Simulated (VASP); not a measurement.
Here is a VASP 6.6.1 calculation.

INCAR

```
SYSTEM = NbC
PREC = Accurate ; ENCUT = 600
EDIFF = 1E-7 ; ISMEAR = 1
SIGMA = 0.1 ; LREAL = .False.
LASPH = .True. ; NELM = 120
ALGO = Normal ; ISIF = 3
LWAVE = .False. ; LCHARG = .False.
GGA = RE ; IVDW = 12
IBRION = 2 ; NSW = 50
EDIFFG = -0.01 ; GGA_COMPAT = .False.
NELMIN = 4
```

KPOINTS

```
Automatic mesh
0
Gamma
  11 11 11
  0 0 0
```

File POSCAR:

```
NbC
1.0
    0.0000000000      2.2345500000      2.2345500000
    2.2345500000      0.0000000000      2.2345500000
    2.2345500000      2.2345500000      0.0000000000
Nb C
1 1
Direct
    0.0000000000      0.0000000000      0.0000000000
    0.5000000000      0.5000000000      0.5000000000
```

Potentials or basis: VASP PAW PBE potentials, release 64 (Nb_sv, C).

Run with:

```console
$ cat potpaw_PBE.64/Nb_sv/POTCAR potpaw_PBE.64/C/POTCAR > POTCAR
$ mpirun -np 1 vasp_std > vasp.out
```

**Question.** Predict the dispersion energy per atom.

**Answer.** -0.956 eV.

**Question.** What does it give for the relaxed cell?

**Answer.** a = 3.130 Å, b = 3.130 Å, c = 3.130 Å, α = 60.00°, β = 60.00°, γ = 60.00°.

**Question.** What does it give for the relaxed volume?

**Answer.** 10.84 Å³/atom.

**Question.** What does it give for the band gap on the k mesh?

**Answer.** Zero (an odd number of electrons rules out a gap without spin polarisation).

Step by step:
```
step  energy change (eV)  largest force (eV/Å)  pressure (GPa)  volume (Å³)
   1              0.0000                0.0000           -8.66        22.32
   2              0.0647                0.0000           21.96        20.42
   3             -0.0174                0.0000           -0.18        21.70
   4             -0.0174                0.0000            0.00        21.69
```

Caveat: the PAW data sets were made with another functional, which shifts forces and pressure a little; an odd number of electrons without spin polarisation forces a metal; a magnetic or distorted state may lie lower.

Timing: the revPBE+D3(BJ) cell relaxation behind this (2 atoms in its input) took 2.6 min of wall time on one MPI rank of Intel Xeon 8259CL. The host was shared with other jobs.
